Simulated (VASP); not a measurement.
# CoSi2 in VASP: single point with PBE

Aim: the single point of CoSi2 with PBE.

Everything below comes from runs of VASP 6.6.1. Logs are shortened: lines on timing, memory, paths and dates and some standing lists are left out, and cuts for length are marked.

## 1. The cell of the first run

The cell holds a slab with vacuum, 6 atoms: a = 3.897 Å, b = 3.897 Å, c = 26.144 Å, α = 90.00°, β = 90.00°, γ = 120.00°.

## 2. Single point, PBE

The input, INCAR:

```
PREC     = Accurate       # precision mode
ENCUT    = 520            # plane-wave cutoff, eV
EDIFF    = 1E-6           # SCF threshold, eV
ISMEAR   = 1              # smearing method
SIGMA    = 0.1            # smearing width, eV
LREAL    = False          # projectors in reciprocal space
LASPH    = True           # aspherical terms in the spheres
NELM     = 120            # most SCF steps
ALGO     = Normal         # electronic algorithm
ISIF     = 2              # what is computed and relaxed
LWAVE    = False          # write WAVECAR
LCHARG   = False          # write CHGCAR
LDIPOL   = True         
IDIPOL   = 3            
DIPOL    = 0.5 0.5 0.713
GGA      = PE             # functional
NBANDS   = 26             # bands
GGA_COMPAT= False        
NELMDL   = -8
```

The input, KPOINTS:

```
Automatic mesh
0
Gamma
  12 12 1
```

The input, POSCAR:

```
CoSi2
1.0
    3.8968854994      0.0000000000      0.0000000000
   -1.9484427497      3.3748018381      0.0000000000
    0.0000000000      0.0000000000     26.1442494220
Si Co
4 2
Direct
    0.6666666667      0.3333333333      0.6320420797
    0.0000000000      1.0000000000      0.6822386642
    0.3333333333      0.6666666667      0.7428923319
    0.6666666667      0.3333333333      0.7931252373
    0.3333333333      0.6666666667      0.6546809579
    0.0000000000      1.0000000000      0.7704538637
```

Potentials or basis: VASP PAW PBE potentials, release 64 (Si, Co).

Run with:

```bash
$ cat potpaw_PBE.64/Si/POTCAR potpaw_PBE.64/Co/POTCAR > POTCAR
$ mpirun -np 1 vasp_std > vasp.out
```

OUTCAR:

```text
PREC = Accurate
   ENCUT = 520
   EDIFF = 1E-6
   ISMEAR = 1
   LREAL = False
   LASPH = True
   NELM = 120
   ISIF = 2
   GGA = PE
   NELMDL = -8

 ion  position               nearest neighbor table
   1  0.667  0.333  0.632-   5 2.33   5 2.33   5 2.33   2 2.60   2 2.60   2 2.60
   2  0.000  0.000  0.682-   6 2.31   5 2.36   5 2.36   5 2.36   1 2.60   1 2.60   1 2.60   3 2.75
                             3 2.75   3 2.75
   3  0.333  0.667  0.743-   5 2.31   6 2.36   6 2.36   6 2.36   4 2.61   4 2.61   4 2.61   2 2.75
                             2 2.75   2 2.75
   4  0.667  0.333  0.793-   6 2.33   6 2.33   6 2.33   3 2.61   3 2.61   3 2.61
   5  0.333  0.667  0.655-   3 2.31   1 2.33   1 2.33   1 2.33   2 2.36   2 2.36   2 2.36
   6  0.000  0.000  0.770-   2 2.31   4 2.33   4 2.33   4 2.33   3 2.36   3 2.36   3 2.36

  LATTYP: Found a hexagonal cell.
 ALAT       =     3.8968854994
 C/A-ratio  =     6.7090114467

  Lattice vectors:

 A1 = (   3.8968854994,   0.0000000000,   0.0000000000)
 A2 = (  -1.9484427497,   3.3748018381,   0.0000000000)
 A3 = (   0.0000000000,   0.0000000000,  26.1442494220)

Analysis of symmetry for initial positions (statically):
=====================================================================
 Subroutine PRICEL returns:
 Original cell was already a primitive cell.

 Routine SETGRP: Setting up the symmetry group for a
 hexagonal supercell.

 Subroutine GETGRP returns: Found  6 space group operations
 (whereof  6 operations were pure point group operations)
 out of a pool of 24 trial point group operations.

The static configuration has the point symmetry C_3v.

Analysis of symmetry for dynamics (positions and initial velocities):
=====================================================================
 Subroutine PRICEL returns:
 Original cell was already a primitive cell.

 Routine SETGRP: Setting up the symmetry group for a
 hexagonal supercell.

 Subroutine GETGRP returns: Found  6 space group operations
 (whereof  6 operations were pure point group operations)
 out of a pool of 24 trial point group operations.

The dynamic configuration has the point symmetry C_3v.

 Subroutine INISYM returns: Found  6 space group operations
 (whereof  6 operations are pure point group operations),
 and found     1 'primitive' translations

----------------------------------------------------------------------------------------

                                     Primitive cell

  volume of cell :     343.8287

  direct lattice vectors                    reciprocal lattice vectors
     3.896885499  0.000000000  0.000000000     0.256615187  0.148156847  0.000000000
    -1.948442750  3.374801838  0.000000000     0.000000000  0.296313694  0.000000000
     0.000000000  0.000000000 26.144249422     0.000000000  0.000000000  0.038249329

  length of vectors
     3.896885499  3.896885499 26.144249422     0.296313694  0.296313694  0.038249329

  position of ions in fractional coordinates (direct lattice)
     0.666666667  0.333333333  0.632042080
     0.000000000  0.000000000  0.682238664
     0.333333333  0.666666667  0.742892332
     0.666666667  0.333333333  0.793125237
     0.333333333  0.666666667  0.654680958
     0.000000000  0.000000000  0.770453864

  ion indices of the primitive-cell ions
   primitive index   ion index
                 1           1
                 2           2
                 3           3
                 4           4
                 5           5
                 6           6

----------------------------------------------------------------------------------------

 KPOINTS: Automatic mesh

Automatic generation of k-mesh.
 Grid dimensions read from file:
 generate k-points for:   12   12    1

 Generating k-lattice:

  Cartesian coordinates                     Fractional coordinates (reciprocal lattice)
     0.021384599  0.012346404  0.000000000     0.083333333  0.000000000  0.000000000
     0.000000000  0.024692808  0.000000000     0.000000000  0.083333333  0.000000000
     0.000000000  0.000000000  0.038249329     0.000000000  0.000000000  1.000000000

  Length of vectors
     0.024692808  0.024692808  0.038249329

  Shift w.r.t. Gamma in fractional coordinates (k-lattice)
     0.000000000  0.000000000  0.000000000

 Subroutine IBZKPT returns following result:
 ===========================================

 Found     19 irreducible k-points:

 Following reciprocal coordinates:
            Coordinates               Weight
  0.000000  0.000000  0.000000      1.000000
  0.083333 -0.000000  0.000000      6.000000
  0.166667  0.000000  0.000000      6.000000
  0.250000  0.000000  0.000000      6.000000
  0.333333  0.000000  0.000000      6.000000
  0.416667  0.000000  0.000000      6.000000
[... 11 lines left out ...]
  0.333333  0.250000  0.000000     12.000000
  0.333333  0.333333  0.000000      2.000000
   k-points           NKPTS =     19   k-points in BZ     NKDIM =     19   number of bands    NBANDS=     26
   number of dos      NEDOS =    301   number of ions     NIONS =      6
   total plane-waves  NPLWV = 176400
   dimension x,y,z NGX =    30 NGY =   30 NGZ =  196
   dimension x,y,z NGXF=    60 NGYF=   60 NGZF=  392
   ions per type =               4   2
   NGX,Y,Z   is equivalent  to a cutoff of  12.80, 12.80, 12.46 a.u.
   NGXF,Y,Z  is equivalent  to a cutoff of  25.60, 25.60, 24.93 a.u.
 SYSTEM =  unknown system
   PREC   = accura    normal or accurate (medium, high low for compatibility)
   ISTART =      0    job   : 0-new  1-cont  2-samecut
   ICHARG =      2    charge: 1-file 2-atom 10-const
   ISPIN  =      1    spin polarized calculation?
   LNONCOLLINEAR =      F non collinear calculations
   LSORBIT =      F    spin-orbit coupling
   LASPH  =      T    aspherical Exc in radial PAW
   ENCUT  =  520.0 eV  38.22 Ry    6.18 a.u.   7.25  7.25 48.61*2*pi/ulx,y,z
   NELM   =    120;   NELMIN=  2; NELMDL= -8     # of ELM steps
   EDIFF  = 0.1E-05   stopping-criterion for ELM
   LREAL  =      F    real-space projection
   EDIFFG = 0.1E-04   stopping-criterion for IOM
   NSW    =      0    number of steps for IOM
   IBRION =     -1    ionic relax: 0-MD 1-quasi-New 2-CG
   NFREE  =      0    steps in history (QN), initial steepest desc. (CG)
   ISIF   =      2    stress and relaxation
   ISYM   =      2    0-nonsym 1-usesym 2-fastsym
   POTIM  = 0.5000    time-step for ionic-motion
   TEBEG  =    0.0;   TEEND  =   0.0 temperature during run
   PSTRESS=    0.0 pullay stress
   NELECT =      34.0000    total number of electrons
   NUPDOWN=      -1.0000    fix difference up-down
   EMIN   =  10.00;   EMAX   =-10.00  energy-range for DOS
   EFERMI =   0.00;   METHOD = LEGACY
   ISMEAR =     1;   SIGMA  =   0.10  broadening in eV -4-tet -1-fermi 0-gaus
   EFERMI_NEDOS =   21; number of points for ismear=-14 and -15
   IALGO  =     38    algorithm
   IMIX   =      4    mixing-type and parameters
     AMIX     =   0.40;   BMIX     =  1.00
     AMIX_MAG =   1.60;   BMIX_MAG =  1.00
  volume/ion in A,a.u.               =      57.30       386.71
  Fermi-wavevector in a.u.,A,eV,Ry     =   0.757043  1.430603  7.797687  0.573114
  Thomas-Fermi vector in A             =   1.855300
   LORBIT       =      0    0 simple, 1 ext, 2 COOP (PROOUT), +10 PAW based schemes
   GGA     = PE    functional components
   LHFCALC =     F    Hartree Fock is set to
   AEXX    =    0.0000 exact exchange contribution
   IVDW    =     0    specifies the selected vdW correction
   LEPSILON=     F    determine dielectric tensor
   LRPA    =     F    only Hartree local field effects (RPA)
 non-spin polarized calculation
 Methfessel and Paxton  Order N= 1 SIGMA  =   0.10
  energy-cutoff  :      520.00
  volume of cell :      343.83
 maximum number of plane-waves:      9295
 NGX is ok and might be reduce to    30
   NGX = 15   NGY = 15   NGZ = 97

 dipolmoment           0.000000      0.000000      0.000031 electrons x Angstroem

 number of electron      33.9999996 magnetization

 dipolmoment           0.000000      0.000000     -0.000014 electrons x Angstroem

 Free energy of the ion-electron system (eV)
  ---------------------------------------------------
  ext. energy  EPLUGINS =         0.00000000
  ---------------------------------------------------
  free energy    TOTEN  =       -36.23295051 eV

  energy without entropy =      -36.23123998  energy(sigma->0) =      -36.23238033

 E-fermi :  -1.7309     XC(G=0):  -3.3814

 val. band max:       -1.7518667844   @ k =   0.5000   0.0000   0.0000
 cond. band min:      -1.7012462642   @ k =   0.4167   0.0833   0.0000
 fundamental gap:      0.0506205203
 Fermi energy:        -1.7308629931

 k-point     1 :       0.0000    0.0000    0.0000
  band No.  band energies     occupation
      1     -13.9634      2.00000
      2     -12.0241      2.00000
      3      -8.2326      2.00000
      4      -5.4692      2.00000
      5      -5.4692      2.00000
      6      -5.2723      2.00000
[... 18 lines left out ...]
     25       1.7183      0.00000
     26       2.6508      0.00000

 k-point     2 :       0.0833   -0.0000    0.0000
  band No.  band energies     occupation
      1     -13.8756      2.00000
      2     -11.9378      2.00000
      3      -8.1988      2.00000
      4      -5.8486      2.00000
      5      -5.4838      2.00000
      6      -5.4001      2.00000
[... 18 lines left out ...]
     25       2.6233      0.00000
     26       3.0052      0.00000

 k-point     3 :       0.1667    0.0000    0.0000
  band No.  band energies     occupation
      1     -13.6136      2.00000
      2     -11.6819      2.00000
      3      -8.1297      2.00000
      4      -6.5587      2.00000
      5      -5.7528      2.00000
      6      -5.4909      2.00000
[... 427 lines left out ...]
 k-point    18 :       0.3333    0.2500    0.0000
  band No.  band energies     occupation
      1     -10.9353      2.00000
      2     -10.0898      2.00000
      3      -9.3663      2.00000
      4      -9.0990      2.00000
      5      -7.0252      2.00000
      6      -6.1543      2.00000
[... 18 lines left out ...]
     25       3.8925      0.00000
     26       4.7039      0.00000

 k-point    19 :       0.3333    0.3333    0.0000
  band No.  band energies     occupation
      1     -10.2610      2.00000
      2     -10.2600      2.00000
      3      -9.8332      2.00000
      4      -9.0252      2.00000
      5      -6.7970      2.00000
      6      -6.7960      2.00000
[... 18 lines left out ...]
     25       4.1477      0.00000
     26       4.8193      0.00000

------------------------ aborting loop because EDIFF is reached ----------------------------------------

 vacuum level on the upper side and lower side of the slab       (xc-potential included)        -0.008        -0.008

  FORCE on cell =-STRESS in cart. coord.  units (eV):
  Direction    XX          YY          ZZ          XY          YZ          ZX
  --------------------------------------------------------------------------------------
  -------------------------------------------------------------------------------------
  Total       -4.7185918     -4.7185918     -0.0045458      0.0000000      0.0000000      0.0000000
  in kB      -21.9877550    -21.9877550     -0.0211825      0.0000000      0.0000000      0.0000000
  external PRESSURE =     -14.6655642 kB  Pullay stress =       0.0000000 kB

 VOLUME and BASIS-vectors are now :
 -----------------------------------------------------------------------------
  energy-cutoff  :      520.00
  volume of cell :      343.83
      direct lattice vectors                 reciprocal lattice vectors
     3.896885499  0.000000000  0.000000000     0.256615187  0.148156847  0.000000000
    -1.948442750  3.374801838  0.000000000     0.000000000  0.296313694  0.000000000
     0.000000000  0.000000000 26.144249422     0.000000000  0.000000000  0.038249329

 POSITION                                       TOTAL-FORCE (eV/Angst)
 -----------------------------------------------------------------------------------
      1.94844      1.12493     16.52427         0.000000      0.000000      0.000227
      0.00000      0.00000     17.83662        -0.000000      0.000000     -0.000385
     -0.00000      2.24987     19.42236        -0.000000      0.000000      0.003822
      1.94844      1.12493     20.73566         0.000000     -0.000000     -0.004821
     -0.00000      2.24987     17.11614         0.000000     -0.000000     -0.004684
      0.00000      0.00000     20.14294        -0.000000      0.000000      0.005841
 -----------------------------------------------------------------------------------
    total drift:                                0.000000     -0.000000     -0.000075

  FREE ENERGIE OF THE ION-ELECTRON SYSTEM (eV)
  ---------------------------------------------------
  free  energy   TOTEN  =       -36.2329505054 eV

  energy  without entropy=      -36.2312399837  energy(sigma->0) =      -36.23238033

 vacuum level on the upper side and lower side of the slab         3.402         3.403
```

Run time: 6.1 min. Hardware: 1 thread of Intel Xeon (Emerald Rapids), shared host; peak memory 0.49 GiB.

What came out:

| Item | Value |
| --- | --- |
| Free energy | -36.2330 eV |
| Largest force | 0.006 eV/Å |
| Band gap on the k mesh | zero (bands 17 and 18 overlap by 2.08 eV) |

Forces on the atoms (eV/Å):
```
Si   0.000  0.000  0.000
Si   0.000  0.000  0.000
Si   0.000  0.000  0.004
Si   0.000  0.000 -0.005
Co   0.000  0.000 -0.005
Co   0.000  0.000  0.006
```

Levels at points of the mesh, in eV from the Fermi level:
```
           k point  band 14  band 15  band 16  band 17  band 18  band 19  band 20  band 21
(0.00, 0.00, 0.00)    -0.74     0.75     0.75     1.84     2.11     2.39     2.39     2.54
(0.50, 0.00, 0.00)    -1.43    -1.26    -1.07    -0.69    -0.02     1.23     1.64     2.54
```

The gap in the log of VASP goes by the Fermi energy; the results here count the filled bands.